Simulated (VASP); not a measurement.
SiC: single point with PBEsol

Crystal: SiC.

```xyz
4
Lattice="3.0912 0.0000 0.0000 -1.5456 2.6770 0.0000 0.0000 0.0000 5.0728" Properties=species:S:1:pos:R:3 pbc="T T T"
Si    0.0000    1.7847    0.0232
Si    1.5456    0.8923    2.5596
C     0.0000    1.7847    1.9298
C     1.5456    0.8923    4.4662
```

```
Program             : VASP 6.6.1
Task                : single point
Functional          : PBEsol
Potentials or basis : VASP PAW PBE potentials, release 64 (Si, C)
Cutoff              : 600 eV
k mesh              : 8 × 8 × 6
Occupations         : gaussian, width 0.01 eV
Spin                : no spin polarisation
```

| Item | Value |
| --- | --- |
| Pressure | -3.0 GPa |
| Band gap on the k mesh | 2.40 eV (least direct gap 3.82 eV) |

Levels at points of the mesh, in eV from the valence-band top:
| k point | band 6 | band 7 | band 8 | band 9 | band 10 | band 11 |
| --- | --- | --- | --- | --- | --- | --- |
| (0.00, 0.00, 0.00) | -0.11 | 0.00 | 0.00 | 4.62 | 6.00 | 6.51 |
| (0.50, 0.00, 0.00) | -3.31 | -3.30 | -1.19 | 2.63 | 4.11 | 6.69 |
| (0.00, 0.00, 0.50) | -0.71 | -0.71 | -0.71 | 5.70 | 5.70 | 7.19 |
| (0.50, 0.00, 0.50) | -2.44 | -2.33 | -2.33 | 3.14 | 3.14 | 5.10 |

Wall time 39 s on 1 thread of Intel Xeon 8259CL, on a shared host, peak memory 0.18 GiB.

Caveat: the PAW data sets were made with another functional, which shifts forces and pressure a little. A k mesh can miss the band edges.
